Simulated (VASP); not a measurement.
Runs of VASP 6.6.1 on O. The structure is that of space group I4/mmm (No. 139), or close to it. The cells are those of the table. 

| cell | gap on the mesh (eV) | pressure (GPa) | largest force (eV/Å) |
| --- | --- | --- | --- |
| a = 4.044, b = 4.040, c = 2.217 Å, angles 74.2, 74.0, 31.8°, 2 atoms | none | 8.7 | 0.92 |
| a = 3.955, b = 3.950, c = 2.319 Å, angles 73.0, 72.8, 34.1°, 2 atoms | none | (a) | 5.21 |
| a = 3.804, b = 3.800, c = 2.382 Å, angles 71.9, 71.6, 36.5°, 2 atoms | none | (c) | 14.04 |
| a = 4.118, b = 4.114, c = 2.258 Å, angles 74.2, 74.0, 31.8°, 2 atoms | none | -0.8 | 0.76 |
| a = 4.129, b = 4.126, c = 2.187 Å, angles 74.7, 74.5, 30.7°, 2 atoms | none | (b) | 1.58 |
| a = 3.883, b = 3.879, c = 2.277 Å, angles 73.0, 72.8, 34.1°, 2 atoms | none | 26.7 | 7.80 |
| a = 3.962, b = 3.958, c = 2.247 Å, angles 73.6, 73.4, 33.0°, 2 atoms | none | 16.7 | 4.02 |
| a = 4.296, b = 4.293, c = 2.198 Å, angles 75.3, 75.1, 29.7°, 2 atoms | none | -9.3 | 4.61 |

Alike in all rows: task single point; level LDA; potentials or basis VASP PAW LDA potentials, release 64 (O); no spin polarisation; k mesh 22 × 22 × 22; cutoff (eV) 520; smearing gaussian 0.15 eV.

Fill in the values left out.

(a) 14.7; (b) 2.8; (c) 38.2.

Caveats: spin is off for a triplet molecule; the standard files for N, O and F lose accuracy on very short bonds (at least some runs); forces of over 1 eV/Å act on the atoms, so gaps and moduli don't describe the material at rest (at least some runs); the cell stands under pressure (at least some runs); the stress differs along the axes, from -3 to 50 GPa (at least some runs); the stress differs along the axes, from -8 to 130 GPa (at least some runs); the stress differs along the axes, from -9 to 3 GPa (at least some runs).

A gap of «none» marks levels without a gap at the run's occupations.

Run times: 8 timed runs behind this (LDA single point; inputs of 2 atoms) took 1.9 to 6.7 min of wall time each (median 3.6 min), on one MPI rank of Intel Xeon 6975P-C (Granite Rapids). Launch command: `mpirun -np 1 vasp_std > vasp.out`. The hosts were shared, so the times are rough.
